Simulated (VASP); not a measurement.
# TaN (R-3m) in VASP: a series of runs

The runs below take TaN through single point, with PBEsol.

All numbers are computed with VASP 6.6.1; they aren't measurements. Logs are shortened: lines on timing, memory, paths and dates and some standing lists are left out, and cuts for length are marked.

**1. The cell of the first run**

It takes space group R-3m (No. 166, trigonal). Conventional cell: a = 3.070 Å, b = 3.070 Å, c = 7.077 Å, α = 90.00°, β = 90.00°, γ = 120.00°. Within 2.8 Å of Ta (site symmetry -3m) lie 6 N at 2.13 Å. Within 2.8 Å of N (site symmetry -3m) lie 6 Ta at 2.13 Å.

**2. Single point, PBEsol (9.63 Å³/atom)**

Contents of INCAR:

```
SYSTEM = TaN
ALGO     = Normal         ! electronic algorithm
EDIFF    = 1E-6           ! SCF threshold, eV
ENCUT    = 520            ! plane-wave cutoff, eV
GGA      = PS             ! functional
ISIF     = 2              ! what is computed and relaxed
ISMEAR   = 0              ! smearing method
LASPH    = .True.         ! aspherical terms in the spheres
LCHARG   = .False.        ! write CHGCAR
LREAL    = .False.        ! projectors in reciprocal space
LWAVE    = .False.        ! write WAVECAR
NBANDS   = 15             ! bands
NELM     = 100            ! most SCF steps
PREC     = Accurate       ! precision mode
SIGMA    = 0.15           ! smearing width, eV
```

Contents of KPOINTS:

```
k-points
0
Gamma
  20 20 20
  0 0 0
```

Contents of POSCAR:

```
TaN
1.0
   -0.0852457050      2.0856975463      2.0856975463
    2.0856975463     -0.0852457050      2.0856975463
    2.0856975463      2.0856975463     -0.0852457050
Ta N
1 1
Direct
    0.5000000000      0.5000000000      0.5000000000
    0.0000000000      0.0000000000      0.0000000000
```

Potentials or basis: VASP PAW PBE potentials, release 64 (Ta_pv, N).

On the command line:

```console
$ cat potpaw_PBE.64/Ta_pv/POTCAR potpaw_PBE.64/N/POTCAR > POTCAR
$ mpirun -np 1 vasp_std > vasp.out
```

OUTCAR:

```text
SYSTEM = TaN
   EDIFF = 1E-6
   ENCUT = 520
   GGA = PS
   ISIF = 2
   ISMEAR = 0
   LASPH = .True.
   LREAL = .False.
   NELM = 100
   PREC = Accurate

 ion  position               nearest neighbor table
   1  0.500  0.500  0.500-   2 2.13   2 2.13   2 2.13   2 2.13   2 2.13   2 2.13
   2  0.000  0.000  0.000-   1 2.13   1 2.13   1 2.13   1 2.13   1 2.13   1 2.13

  LATTYP: Found a trigonal (rhomboedric) cell.
 ALAT       =     2.9508533240
 COS(alpha) =     0.4587452802

  Lattice vectors:

 A1 = (  -0.0852457050,   2.0856975463,   2.0856975463)
 A2 = (   2.0856975463,  -0.0852457050,   2.0856975463)
 A3 = (   2.0856975463,   2.0856975463,  -0.0852457050)

Analysis of symmetry for initial positions (statically):
=====================================================================
 Subroutine PRICEL returns:
 Original cell was already a primitive cell.

 Routine SETGRP: Setting up the symmetry group for a
 trigonal (rhombohedral) supercell.

 Subroutine GETGRP returns: Found 12 space group operations
 (whereof 12 operations were pure point group operations)
 out of a pool of 12 trial point group operations.

The static configuration has the point symmetry D_3d.

Analysis of symmetry for dynamics (positions and initial velocities):
=====================================================================
 Subroutine PRICEL returns:
 Original cell was already a primitive cell.

 Routine SETGRP: Setting up the symmetry group for a
 trigonal (rhombohedral) supercell.

 Subroutine GETGRP returns: Found 12 space group operations
 (whereof 12 operations were pure point group operations)
 out of a pool of 12 trial point group operations.

The dynamic configuration has the point symmetry D_3d.

 Subroutine INISYM returns: Found 12 space group operations
 (whereof 12 operations are pure point group operations),
 and found     1 'primitive' translations

----------------------------------------------------------------------------------------

                                     Primitive cell

  volume of cell :      19.2580

  direct lattice vectors                    reciprocal lattice vectors
    -0.085245705  2.085697546  2.085697546    -0.225509784  0.235119483  0.235119483
     2.085697546 -0.085245705  2.085697546     0.235119483 -0.225509784  0.235119483
     2.085697546  2.085697546 -0.085245705     0.235119483  0.235119483 -0.225509784

  length of vectors
[... 92 lines left out ...]
   PSTRESS=    0.0 pullay stress
   NELECT =      16.0000    total number of electrons
   NUPDOWN=      -1.0000    fix difference up-down
   EMIN   =  10.00;   EMAX   =-10.00  energy-range for DOS
   EFERMI =   0.00;   METHOD = LEGACY
   ISMEAR =     0;   SIGMA  =   0.15  broadening in eV -4-tet -1-fermi 0-gaus
   EFERMI_NEDOS =   21; number of points for ismear=-14 and -15
   IALGO  =     38    algorithm
   IMIX   =      4    mixing-type and parameters
     AMIX     =   0.40;   BMIX     =  1.00
     AMIX_MAG =   1.60;   BMIX_MAG =  1.00
  volume/ion in A,a.u.               =       9.63        64.98
  Fermi-wavevector in a.u.,A,eV,Ry     =   1.539021  2.908327 32.226547  2.368584
  Thomas-Fermi vector in A             =   2.645307
   LORBIT       =      0    0 simple, 1 ext, 2 COOP (PROOUT), +10 PAW based schemes
   GGA     = PS    functional components
   LHFCALC =     F    Hartree Fock is set to
   AEXX    =    0.0000 exact exchange contribution
   IVDW    =     0    specifies the selected vdW correction
   LEPSILON=     F    determine dielectric tensor
   LRPA    =     F    only Hartree local field effects (RPA)
 non-spin polarized calculation
 Gauss-broadening in eV      SIGMA  =   0.15
  energy-cutoff  :      520.00
  volume of cell :       19.26
 maximum number of plane-waves:       532
 NGX is ok and might be reduce to    24

 number of electron      15.9999998 magnetization

 Free energy of the ion-electron system (eV)
  ---------------------------------------------------
  ext. energy  EPLUGINS =         0.00000000
  ---------------------------------------------------
  free energy    TOTEN  =       -22.99985597 eV

  energy without entropy =      -22.99059076  energy(sigma->0) =      -22.99522336

 E-fermi :  10.4886     XC(G=0): -14.1429

 val. band max:       10.4834279659   @ k =  -0.3000   0.2500   0.1000
 cond. band min:      10.4889101338   @ k =   0.3000   0.0500  -0.0000
 fundamental gap:      0.0054821679
 Fermi energy:        10.4886206500

 k-point     1 :       0.0000    0.0000    0.0000
  band No.  band energies     occupation
      1     -25.0325      2.00000
      2     -25.0325      2.00000
      3     -24.8806      2.00000
      4      -9.0938      2.00000
      5       6.3729      2.00000
      6       6.3729      2.00000
      7       6.7079      2.00000
      8       7.7094      2.00000
      9       7.7094      2.00000
     10       8.7889      2.00000
     11      10.6404      0.15232
     12      10.6404      0.15232
     13      13.1092      0.00000
     14      20.0098      0.00000
[... 401 lines left out ...]
      2     -25.1150      2.00000
      3     -25.0080      2.00000
      4      -6.2345      2.00000
      5       0.3685      2.00000
      6       2.5739      2.00000
      7       3.0584      2.00000
      8      10.7668      0.00873
      9      11.5939      0.00000
     10      11.9360      0.00000
     11      16.1417      0.00000
     12      17.1343      0.00000
     13      17.9496      0.00000
     14      22.9652      0.00000
     15      23.4139      0.00000

 [... further k-points ...]

------------------------ aborting loop because EDIFF is reached ----------------------------------------

  FORCE on cell =-STRESS in cart. coord.  units (eV):
  Direction    XX          YY          ZZ          XY          YZ          ZX
  --------------------------------------------------------------------------------------
  -------------------------------------------------------------------------------------
  Total        4.5363970      4.5363970      4.5363970      0.4218248      0.4218248      0.4218248
  in kB      377.4074402    377.4074402    377.4074402     35.0938882     35.0938882     35.0938882
  external PRESSURE =     377.4074402 kB  Pullay stress =       0.0000000 kB

 VOLUME and BASIS-vectors are now :
 -----------------------------------------------------------------------------
  energy-cutoff  :      520.00
  volume of cell :       19.26
      direct lattice vectors                 reciprocal lattice vectors
    -0.085245705  2.085697546  2.085697546    -0.225509784  0.235119483  0.235119483
     2.085697546 -0.085245705  2.085697546     0.235119483 -0.225509784  0.235119483
     2.085697546  2.085697546 -0.085245705     0.235119483  0.235119483 -0.225509784

 POSITION                                       TOTAL-FORCE (eV/Angst)
 -----------------------------------------------------------------------------------
      2.04307      2.04307      2.04307         0.000000      0.000000      0.000000
      0.00000      0.00000      0.00000        -0.000000     -0.000000     -0.000000
 -----------------------------------------------------------------------------------
    total drift:                                0.000000     -0.000000     -0.000000

  FREE ENERGIE OF THE ION-ELECTRON SYSTEM (eV)
  ---------------------------------------------------
  free  energy   TOTEN  =       -22.9998559668 eV

  energy  without entropy=      -22.9905907582  energy(sigma->0) =      -22.99522336
```

OSZICAR:

```text
N       E                     dE             d eps       ncg     rms          rms(c)
DAV:   1     0.893841860556E+02    0.89384E+02   -0.88423E+03 23470   0.115E+03
DAV:   2    -0.231798915370E+02   -0.11256E+03   -0.10627E+03 28722   0.309E+02
DAV:   3    -0.258038090531E+02   -0.26239E+01   -0.26092E+01 26496   0.442E+01
DAV:   4    -0.258128843704E+02   -0.90753E-02   -0.90722E-02 30342   0.278E+00
DAV:   5    -0.258129355060E+02   -0.51136E-04   -0.51134E-04 26763   0.183E-01    0.299E+01
DAV:   6    -0.230765238843E+02    0.27364E+01   -0.48028E+00 29267   0.257E+01    0.130E+01
DAV:   7    -0.230344436651E+02    0.42080E-01   -0.51182E-01 27784   0.559E+00    0.835E+00
DAV:   8    -0.230059024643E+02    0.28541E-01   -0.11367E-01 26706   0.267E+00    0.171E+00
DAV:   9    -0.230000869872E+02    0.58155E-02   -0.16725E-02 26188   0.104E+00    0.359E-01
DAV:  10    -0.229999362698E+02    0.15072E-03   -0.12892E-03 27366   0.423E-01    0.903E-02
DAV:  11    -0.229998585068E+02    0.77763E-04   -0.16967E-04 26989   0.145E-01    0.324E-02
DAV:  12    -0.229998565630E+02    0.19437E-05   -0.11365E-05 26265   0.321E-02    0.845E-03
DAV:  13    -0.229998559668E+02    0.59620E-06   -0.12313E-06 18245   0.878E-03
   1 F= -.22999856E+02 E0= -.22995223E+02  d E =-.926521E-02
```

It took 67 s on 1 thread of Intel Xeon 6975P-C (Granite Rapids), shared host; peak memory 0.33 GiB.

Results:

| Property | Result |
| --- | --- |
| Free energy | -22.9999 eV |
| Pressure | 37.7 GPa |
| Band gap on the k mesh | zero (bands 8 and 9 overlap by 5.43 eV) |

Levels at points of the mesh, in eV from the Fermi level:
| k point | band 5 | band 6 | band 7 | band 8 | band 9 | band 10 | band 11 | band 12 |
| --- | --- | --- | --- | --- | --- | --- | --- | --- |
| (0.00, 0.00, 0.00) | -4.12 | -4.12 | -3.78 | -2.78 | -2.78 | -1.70 | 0.15 | 0.15 |
| (0.50, 0.00, 0.00) | -11.20 | -8.45 | -7.78 | 1.57 | 1.64 | 3.35 | 4.30 | 8.41 |
| (0.50, 0.50, 0.00) | -6.75 | -6.18 | -4.94 | -4.58 | 2.39 | 4.00 | 4.32 | 5.69 |
| (0.50, 0.50, 0.50) | -11.16 | -8.68 | -8.68 | 2.66 | 2.70 | 2.70 | 4.03 | 9.06 |

Caveat: the cell stands under pressure; the PAW data sets were made with another functional, which shifts forces and pressure a little; spin-orbit coupling is left out, which moves the levels of the heavy elements.

**3. Single point, PBEsol (11.02 Å³/atom)**

This run uses another cell than the first one, of 11.02 Å³/atom.

Contents of INCAR:

```
SYSTEM = TaN
PREC = Accurate
ENCUT = 520
EDIFF = 1E-6
ISMEAR = 0
SIGMA = 0.15
LREAL = .FALSE.
LASPH = .TRUE.
NELM = 100
ALGO = Normal
ISIF = 2
LWAVE = .FALSE.
LCHARG = .FALSE.
GGA = PS
NBANDS = 15
```

Contents of KPOINTS:

```
Automatic mesh
0
G
  20 20 20
  0 0 0
```

Contents of POSCAR:

```
TaN
1.0
    0.0908807658      2.2720191458      2.2720191458
    2.2720191458      0.0908807658      2.2720191458
    2.2720191458      2.2720191458      0.0908807658
Ta N
1 1
Direct
    0.5000000000      0.5000000000      0.5000000000
    0.0000000000      0.0000000000      0.0000000000
```

Potentials or basis: VASP PAW PBE potentials, release 64 (Ta_pv, N).

On the command line:

```console
$ cat potpaw_PBE.64/Ta_pv/POTCAR potpaw_PBE.64/N/POTCAR > POTCAR
$ mpirun -np 1 vasp_std > vasp.out
```

OUTCAR:

```text
SYSTEM = TaN
   PREC = Accurate
   ENCUT = 520
   EDIFF = 1E-6
   ISMEAR = 0
   LREAL = .FALSE.
   LASPH = .TRUE.
   NELM = 100
   ISIF = 2
   GGA = PS

 ion  position               nearest neighbor table
   1  0.500  0.500  0.500-   2 2.23   2 2.23   2 2.23   2 2.23   2 2.23   2 2.23
   2  0.000  0.000  0.000-   1 2.23   1 2.23   1 2.23   1 2.23   1 2.23   1 2.23

  LATTYP: Found a trigonal (rhomboedric) cell.
 ALAT       =     3.2144052811
 COS(alpha) =     0.5395683453

  Lattice vectors:

 A1 = (   0.0908807658,   2.2720191458,   2.2720191458)
 A2 = (   2.2720191458,   0.0908807658,   2.2720191458)
 A3 = (   2.2720191458,   2.2720191458,   0.0908807658)

Analysis of symmetry for initial positions (statically):
=====================================================================
 Subroutine PRICEL returns:
 Original cell was already a primitive cell.

 Routine SETGRP: Setting up the symmetry group for a
 trigonal (rhombohedral) supercell.

 Subroutine GETGRP returns: Found 12 space group operations
 (whereof 12 operations were pure point group operations)
 out of a pool of 12 trial point group operations.

The static configuration has the point symmetry D_3d.

[... 176 lines left out ...]
      8       6.2793      2.00000
      9       7.2047      2.00000
     10       7.2047      2.00000
     11       9.0438      0.21821
     12       9.0438      0.21821
     13      10.3076      0.00000
     14      18.3733      0.00000
[... 401 lines left out ...]
      2     -26.9396      2.00000
      3     -26.8714      2.00000
      4      -7.2391      2.00000
      5      -0.1867      2.00000
      6       1.6306      2.00000
      7       2.2857      2.00000
      8       8.8761      1.27300
      9       9.6368      0.00000
     10      10.8373      0.00000
     11      13.6176      0.00000
     12      14.6200      0.00000
     13      15.4070      0.00000
     14      20.4796      0.00000
     15      21.2786      0.00000

 [... further k-points ...]

------------------------ aborting loop because EDIFF is reached ----------------------------------------

  FORCE on cell =-STRESS in cart. coord.  units (eV):
  Direction    XX          YY          ZZ          XY          YZ          ZX
  --------------------------------------------------------------------------------------
  -------------------------------------------------------------------------------------
  Total       -2.1157515     -2.1157515     -2.1157515     -0.3004919     -0.3004919     -0.3004919
  in kB     -153.7328385   -153.7328385   -153.7328385    -21.8340743    -21.8340743    -21.8340743
  external PRESSURE =    -153.7328385 kB  Pullay stress =       0.0000000 kB

 VOLUME and BASIS-vectors are now :
 -----------------------------------------------------------------------------
  energy-cutoff  :      520.00
  volume of cell :       22.05
      direct lattice vectors                 reciprocal lattice vectors
     0.090880766  2.272019146  2.272019146    -0.233732956  0.224743227  0.224743227
     2.272019146  0.090880766  2.272019146     0.224743227 -0.233732956  0.224743227
     2.272019146  2.272019146  0.090880766     0.224743227  0.224743227 -0.233732956

 POSITION                                       TOTAL-FORCE (eV/Angst)
 -----------------------------------------------------------------------------------
      2.31746      2.31746      2.31746        -0.000000      0.000000     -0.000000
      0.00000      0.00000      0.00000         0.000000      0.000000      0.000000
 -----------------------------------------------------------------------------------
    total drift:                                0.000000     -0.000000     -0.000000

  FREE ENERGIE OF THE ION-ELECTRON SYSTEM (eV)
  ---------------------------------------------------
  free  energy   TOTEN  =       -23.1449714297 eV

  energy  without entropy=      -23.1343371817  energy(sigma->0) =      -23.13965431
```

stdout:

```text
POSCAR found type information on POSCAR TaN
 POSCAR found :  2 types and       2 ions
 scaLAPACK will be used
 -----------------------------------------------------------------------------
|                                                                             |
|                                                                             |
|     You enforced a specific xc type in the INCAR file but a different       |
|     I HOPE YOU KNOW WHAT YOU ARE DOING!                                     |
|                                                                             |
 -----------------------------------------------------------------------------

 LDA part: xc-table for (Slater+PW92), standard interpolation
 POSCAR, INCAR and KPOINTS ok, starting setup
 FFT: planning ... GRIDC
 FFT: planning ... GRID_SOFT
 FFT: planning ... GRID
 WAVECAR not read
 entering main loop
```

It took 88 s on 1 thread of Intel Xeon Platinum 8559C (Emerald Rapids), shared host; peak memory 0.36 GiB.

What came out:

```yaml
Free_energy: -23.1450 eV
Pressure: -15.4 GPa
Band_gap_on_the_k_mesh: zero (bands 8 and 9 overlap by 3.25 eV)
```

Stress tensor (GPa, compression positive):
```
-15.37  -2.18  -2.18
 -2.18 -15.37  -2.18
 -2.18  -2.18 -15.37
```

Caveat: the cell stands under tension; the PAW data sets were made with another functional, which shifts forces and pressure a little; spin-orbit coupling is left out, which moves the levels of the heavy elements.

[end of part 1 of 2]
